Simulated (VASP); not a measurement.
# HgP3 (Fm-3m) in VASP: a series of runs

The runs below take HgP3 through single point, with PBE.

All numbers are computed with VASP 6.6.1; they aren't measurements. Logs are shortened: lines on timing, memory, paths and dates and some standing lists are left out, and cuts for length are marked.

## Step 1: The cell of the first run

It takes space group Fm-3m (No. 225, cubic). Conventional cell: a = 7.156 Å, b = 7.156 Å, c = 7.156 Å, α = 90.00°, β = 90.00°, γ = 90.00°. Within 4.1 Å of P (site symmetry -43m) lie 10 P at 3.10 to 3.58 Å and 4 Hg at 3.10 Å. Within 4.1 Å of P (site symmetry m-3m) lie 8 P at 3.10 Å and 6 Hg at 3.58 Å. Within 4.1 Å of Hg (site symmetry m-3m) lie 14 P at 3.10 to 3.58 Å.

## Step 2: Single point, PBE

Input file INCAR:

```
PREC     = Accurate       # precision mode
ENCUT    = 500            # plane-wave cutoff, eV
EDIFF    = 1E-6           # SCF threshold, eV
ISMEAR   = -1             # smearing method
SIGMA    = 0.0673         # smearing width, eV
LREAL    = False          # projectors in reciprocal space
LASPH    = True           # aspherical terms in the spheres
NELM     = 120            # most SCF steps
ALGO     = Normal         # electronic algorithm
ISIF     = 2              # what is computed and relaxed
LWAVE    = False          # write WAVECAR
LCHARG   = False          # write CHGCAR
GGA      = PE             # functional
NBANDS   = 22             # bands
GGA_COMPAT= False
```

Input file KPOINTS:

```
Automatic mesh
0
Gamma
  4 4 4
```

Input file POSCAR:

```
HgP3
1.0
    0.0000000000      3.5778610000      3.5778610000
    3.5778610000      0.0000000000      3.5778610000
    3.5778610000      3.5778610000      0.0000000000
P Hg
3 1
Direct
    0.2500000000      0.2500000000      0.2500000000
    0.7500000000      0.7500000000      0.7500000000
    0.5000000000      0.5000000000      0.5000000000
    0.0000000000      0.0000000000      0.0000000000
```

Potentials or basis: VASP PAW PBE potentials, release 64 (P, Hg).

Run with:

```sh
$ cat potpaw_PBE.64/P/POTCAR potpaw_PBE.64/Hg/POTCAR > POTCAR
$ mpirun -np 1 vasp_std > vasp.out
```

OUTCAR:

```text
PREC = Accurate
   ENCUT = 500
   EDIFF = 1E-6
   ISMEAR = -1
   LREAL = False
   LASPH = True
   NELM = 120
   ISIF = 2
   GGA = PE

 ion  position               nearest neighbor table
   1  0.250  0.250  0.250-   4 3.10   4 3.10   4 3.10   4 3.10
   2  0.750  0.750  0.750-   4 3.10   4 3.10   4 3.10   4 3.10
   3  0.500  0.500  0.500-
   4  0.000  0.000  0.000-   2 3.10   2 3.10   2 3.10   1 3.10   1 3.10   1 3.10   2 3.10   1 3.10

  LATTYP: Found a face centered cubic cell.
 ALAT       =     7.1557220000

  Lattice vectors:

 A1 = (   0.0000000000,   3.5778610000,   3.5778610000)
 A2 = (   3.5778610000,   0.0000000000,   3.5778610000)
 A3 = (   3.5778610000,   3.5778610000,   0.0000000000)

Analysis of symmetry for initial positions (statically):
=====================================================================
 Subroutine PRICEL returns:
 Original cell was already a primitive cell.

 Routine SETGRP: Setting up the symmetry group for a
 face centered cubic supercell.

 Subroutine GETGRP returns: Found 48 space group operations
 (whereof 48 operations were pure point group operations)
 out of a pool of 48 trial point group operations.

The static configuration has the point symmetry O_h .

Analysis of symmetry for dynamics (positions and initial velocities):
=====================================================================
 Subroutine PRICEL returns:
 Original cell was already a primitive cell.

 Routine SETGRP: Setting up the symmetry group for a
 face centered cubic supercell.

 Subroutine GETGRP returns: Found 48 space group operations
 (whereof 48 operations were pure point group operations)
 out of a pool of 48 trial point group operations.

The dynamic configuration has the point symmetry O_h .

 Subroutine INISYM returns: Found 48 space group operations
 (whereof 48 operations are pure point group operations),
 and found     1 'primitive' translations

----------------------------------------------------------------------------------------

                                     Primitive cell

  volume of cell :      91.6010

  direct lattice vectors                    reciprocal lattice vectors
     0.000000000  3.577861000  3.577861000    -0.139748302  0.139748302  0.139748302
     3.577861000  0.000000000  3.577861000     0.139748302 -0.139748302  0.139748302
     3.577861000  3.577861000  0.000000000     0.139748302  0.139748302 -0.139748302

  length of vectors
     5.059859550  5.059859550  5.059859550     0.242051160  0.242051160  0.242051160

  position of ions in fractional coordinates (direct lattice)
     0.250000000  0.250000000  0.250000000
     0.750000000  0.750000000  0.750000000
     0.500000000  0.500000000  0.500000000
     0.000000000  0.000000000  0.000000000

  ion indices of the primitive-cell ions
   primitive index   ion index
                 1           1
                 2           2
                 3           3
                 4           4

----------------------------------------------------------------------------------------

 KPOINTS: Automatic mesh

Automatic generation of k-mesh.
 Grid dimensions read from file:
 generate k-points for:    4    4    4

 Generating k-lattice:

  Cartesian coordinates                     Fractional coordinates (reciprocal lattice)
    -0.034937076  0.034937076  0.034937076     0.250000000  0.000000000  0.000000000
     0.034937076 -0.034937076  0.034937076     0.000000000  0.250000000  0.000000000
     0.034937076  0.034937076 -0.034937076     0.000000000  0.000000000  0.250000000

  Length of vectors
     0.060512790  0.060512790  0.060512790

  Shift w.r.t. Gamma in fractional coordinates (k-lattice)
     0.000000000  0.000000000  0.000000000

 Subroutine IBZKPT returns following result:
 ===========================================

 Found      8 irreducible k-points:

 Following reciprocal coordinates:
            Coordinates               Weight
  0.000000  0.000000  0.000000      1.000000
  0.250000  0.000000  0.000000      8.000000
  0.500000  0.000000  0.000000      4.000000
  0.250000  0.250000  0.000000      6.000000
  0.500000  0.250000  0.000000     24.000000
 -0.250000  0.250000  0.000000     12.000000
  0.500000  0.500000  0.000000      3.000000
 -0.250000  0.500000  0.250000      6.000000
   k-points           NKPTS =      8   k-points in BZ     NKDIM =      8   number of bands    NBANDS=     22
   number of dos      NEDOS =    301   number of ions     NIONS =      4
   total plane-waves  NPLWV =  64000
   dimension x,y,z NGX =    40 NGY =   40 NGZ =   40
   dimension x,y,z NGXF=    80 NGYF=   80 NGZF=   80
   ions per type =               3   1
   NGX,Y,Z   is equivalent  to a cutoff of  13.14, 13.14, 13.14 a.u.
   NGXF,Y,Z  is equivalent  to a cutoff of  26.28, 26.28, 26.28 a.u.
 SYSTEM =  unknown system
   PREC   = accura    normal or accurate (medium, high low for compatibility)
   ISTART =      0    job   : 0-new  1-cont  2-samecut
   ICHARG =      2    charge: 1-file 2-atom 10-const
   ISPIN  =      1    spin polarized calculation?
   LNONCOLLINEAR =      F non collinear calculations
   LSORBIT =      F    spin-orbit coupling
   LASPH  =      T    aspherical Exc in radial PAW
   ENCUT  =  500.0 eV  36.75 Ry    6.06 a.u.   9.23  9.23  9.23*2*pi/ulx,y,z
   NELM   =    120;   NELMIN=  2; NELMDL= -5     # of ELM steps
   EDIFF  = 0.1E-05   stopping-criterion for ELM
   LREAL  =      F    real-space projection
   EDIFFG = 0.1E-04   stopping-criterion for IOM
   NSW    =      0    number of steps for IOM
   IBRION =     -1    ionic relax: 0-MD 1-quasi-New 2-CG
   NFREE  =      0    steps in history (QN), initial steepest desc. (CG)
   ISIF   =      2    stress and relaxation
   ISYM   =      2    0-nonsym 1-usesym 2-fastsym
   POTIM  = 0.5000    time-step for ionic-motion
   TEBEG  =    0.0;   TEEND  =   0.0 temperature during run
   PSTRESS=    0.0 pullay stress
   NELECT =      27.0000    total number of electrons
   NUPDOWN=      -1.0000    fix difference up-down
   EMIN   =  10.00;   EMAX   =-10.00  energy-range for DOS
   EFERMI =   0.00;   METHOD = LEGACY
   ISMEAR =    -1;   SIGMA  =   0.07  broadening in eV -4-tet -1-fermi 0-gaus
   EFERMI_NEDOS =   21; number of points for ismear=-14 and -15
   IALGO  =     38    algorithm
   IMIX   =      4    mixing-type and parameters
     AMIX     =   0.40;   BMIX     =  1.00
     AMIX_MAG =   1.60;   BMIX_MAG =  1.00
  volume/ion in A,a.u.               =      22.90       154.54
  Fermi-wavevector in a.u.,A,eV,Ry     =   1.089505  2.058866 16.150408  1.187021
  Thomas-Fermi vector in A             =   2.225710
   LORBIT       =      0    0 simple, 1 ext, 2 COOP (PROOUT), +10 PAW based schemes
   GGA     = PE    functional components
   LHFCALC =     F    Hartree Fock is set to
   AEXX    =    0.0000 exact exchange contribution
   IVDW    =     0    specifies the selected vdW correction
   LEPSILON=     F    determine dielectric tensor
   LRPA    =     F    only Hartree local field effects (RPA)
 non-spin polarized calculation
  energy-cutoff  :      500.00
  volume of cell :       91.60
 maximum number of plane-waves:      2346
 NGX is ok and might be reduce to    40

 number of electron      27.0000001 magnetization

 Free energy of the ion-electron system (eV)
  ---------------------------------------------------
  ext. energy  EPLUGINS =         0.00000000
  ---------------------------------------------------
  free energy    TOTEN  =       -11.95912080 eV

  energy without entropy =      -11.91330976  energy(sigma->0) =      -11.93621528

 E-fermi :   4.0370     XC(G=0):  -9.9128

 val. band max:        3.7473042778   @ k =   0.5000   0.5000   0.0000
 cond. band min:       4.0784583794   @ k =  -0.2500   0.2500   0.0000
 fundamental gap:      0.3311541016
 Fermi energy:         4.0370425025

 k-point     1 :       0.0000    0.0000    0.0000
  band No.  band energies     occupation
      1      -8.1722      2.00000
      2      -4.4868      2.00000
      3      -3.6520      2.00000
      4      -2.7615      2.00000
      5      -2.7615      2.00000
      6      -2.7615      2.00000
[... 14 lines left out ...]
     21      10.7651      0.00000
     22      10.7651      0.00000

 k-point     2 :       0.2500    0.0000    0.0000
  band No.  band energies     occupation
      1      -7.7424      2.00000
      2      -5.1129      2.00000
      3      -4.1335      2.00000
      4      -2.7178      2.00000
      5      -2.7178      2.00000
      6      -2.4696      2.00000
[... 14 lines left out ...]
     21       9.7364      0.00000
     22      11.1729      0.00000

 k-point     3 :       0.5000    0.0000    0.0000
  band No.  band energies     occupation
      1      -6.8434      2.00000
      2      -6.1986      2.00000
      3      -4.4101      2.00000
      4      -2.7099      2.00000
      5      -2.7099      2.00000
      6      -2.4516      2.00000
[... 14 lines left out ...]
     21      11.6049      0.00000
     22      13.0193      0.00000

 k-point     4 :       0.2500    0.2500    0.0000
  band No.  band energies     occupation
      1      -7.5984      2.00000
      2      -5.1105      2.00000
      3      -4.4597      2.00000
      4      -2.6713      2.00000
      5      -2.6713      2.00000
      6      -2.4207      2.00000
[... 14 lines left out ...]
     21       9.9022      0.00000
     22       9.9022      0.00000

 k-point     5 :       0.5000    0.2500    0.0000
  band No.  band energies     occupation
      1      -6.7386      2.00000
      2      -5.8092      2.00000
      3      -5.1048      2.00000
      4      -2.6143      2.00000
      5      -2.4806      2.00000
      6      -2.4403      2.00000
[... 14 lines left out ...]
     21      11.0640      0.00000
     22      11.5117      0.00000

 k-point     6 :      -0.2500    0.2500    0.0000
  band No.  band energies     occupation
      1      -7.0915      2.00000
      2      -5.5382      2.00000
      3      -4.9287      2.00000
      4      -2.6267      2.00000
      5      -2.5326      2.00000
      6      -2.4543      2.00000
[... 14 lines left out ...]
     21      10.6368      0.00000
     22      12.1348      0.00000

 k-point     7 :       0.5000    0.5000    0.0000
  band No.  band energies     occupation
      1      -6.1722      2.00000
      2      -6.0499      2.00000
      3      -5.5227      2.00000
      4      -2.5202      2.00000
      5      -2.5202      2.00000
      6      -2.3969      2.00000
[... 14 lines left out ...]
     21      11.1229      0.00000
     22      11.1229      0.00000

 k-point     8 :      -0.2500    0.5000    0.2500
  band No.  band energies     occupation
      1      -5.9977      2.00000
      2      -5.8751      2.00000
      3      -5.8751      2.00000
      4      -2.5499      2.00000
      5      -2.5196      2.00000
      6      -2.3386      2.00000
[... 14 lines left out ...]
     21       9.9617      0.00000
     22      12.6006      0.00000

------------------------ aborting loop because EDIFF is reached ----------------------------------------

  FORCE on cell =-STRESS in cart. coord.  units (eV):
  Direction    XX          YY          ZZ          XY          YZ          ZX
  --------------------------------------------------------------------------------------
  -------------------------------------------------------------------------------------
  Total       -6.9130443     -6.9130443     -6.9130443     -0.0000000      0.0000000      0.0000000
  in kB     -120.9148197   -120.9148197   -120.9148197     -0.0000000      0.0000000      0.0000000
  external PRESSURE =    -120.9148197 kB  Pullay stress =       0.0000000 kB

 VOLUME and BASIS-vectors are now :
 -----------------------------------------------------------------------------
  energy-cutoff  :      500.00
  volume of cell :       91.60
      direct lattice vectors                 reciprocal lattice vectors
     0.000000000  3.577861000  3.577861000    -0.139748302  0.139748302  0.139748302
     3.577861000  0.000000000  3.577861000     0.139748302 -0.139748302  0.139748302
     3.577861000  3.577861000  0.000000000     0.139748302  0.139748302 -0.139748302

 POSITION                                       TOTAL-FORCE (eV/Angst)
 -----------------------------------------------------------------------------------
      1.78893      1.78893      1.78893        -0.000000     -0.000000     -0.000000
      5.36679      5.36679      5.36679         0.000000     -0.000000      0.000000
      3.57786      3.57786      3.57786        -0.000000      0.000000     -0.000000
      0.00000      0.00000      0.00000        -0.000000      0.000000     -0.000000
 -----------------------------------------------------------------------------------
    total drift:                               -0.000000      0.000000      0.000000

  FREE ENERGIE OF THE ION-ELECTRON SYSTEM (eV)
  ---------------------------------------------------
  free  energy   TOTEN  =       -11.9591207954 eV

  energy  without entropy=      -11.9133097595  energy(sigma->0) =      -11.93621528
```

It took 41 s on 1 thread of Intel Xeon (Emerald Rapids), shared host; peak memory 0.23 GiB.

What came out:

| Item | Value |
| --- | --- |
| Free energy | -11.9591 eV |
| Pressure | -12.1 GPa |
| Band gap on the k mesh | zero (an odd number of electrons rules out a gap without spin polarisation) |

Caveat: the k points lie up to 0.38 Å⁻¹ apart, too coarse for converged energies and pressures of a metal; spin-orbit coupling is left out, which moves the levels of the heavy elements; an odd number of electrons without spin polarisation forces a metal; a magnetic or distorted state may lie lower.

## Step 3: Single point, PBE

Input file INCAR:

```
SYSTEM = HgP3
  PREC = Accurate
  ENCUT = 500
  EDIFF = 1E-6
  ISMEAR = -1
  SIGMA = 0.0673
  LREAL = .FALSE.
  LASPH = .TRUE.
  NELM = 120
  ALGO = Normal
  ISIF = 2
  LWAVE = .FALSE.
  LCHARG = .TRUE.
  GGA = PE
  LELF = .TRUE.
  LVHAR = .TRUE.
  NBANDS = 22
  GGA_COMPAT = .FALSE.
```

Input file KPOINTS:

```
Automatic mesh
0
G
  6 6 6
  0 0 0
```

POSCAR is that of step 2.

Potentials or basis: VASP PAW PBE potentials, release 64 (P, Hg).

Run with:

```sh
$ cat potpaw_PBE.64/P/POTCAR potpaw_PBE.64/Hg/POTCAR > POTCAR
$ mpirun -np 1 vasp_std > vasp.out
```

Run time: 52 s. Hardware: 1 thread of Intel Xeon 8481C, shared host; peak memory 0.24 GiB.

Results (log left out):

- Free energy: -12.0027 eV
- Pressure: -11.9 GPa
- Band gap on the k mesh: zero (an odd number of electrons rules out a gap without spin polarisation)

Levels at points of the mesh, in eV from the Fermi level:
```tsv
k point	band 10	band 11	band 12	band 13	band 14	band 15	band 16	band 17	band 18	band 19
(0.00, 0.00, 0.00)	-1.95	-1.95	-1.37	-1.37	-1.37	-0.79	0.31	0.31	0.31	5.42
(0.50, 0.00, 0.00)	-2.42	-2.42	-1.83	-1.83	-0.35	0.53	1.95	1.95	2.74	4.85
(0.50, 0.50, 0.00)	-4.21	-4.21	-0.07	0.82	0.82	1.13	1.71	1.71	1.82	6.63
```

Caveat: the cell stands under tension; spin-orbit coupling is left out, which moves the levels of the heavy elements; an odd number of electrons without spin polarisation forces a metal; a magnetic or distorted state may lie lower.

The gap in the log of VASP goes by the Fermi energy; the results here count the filled bands.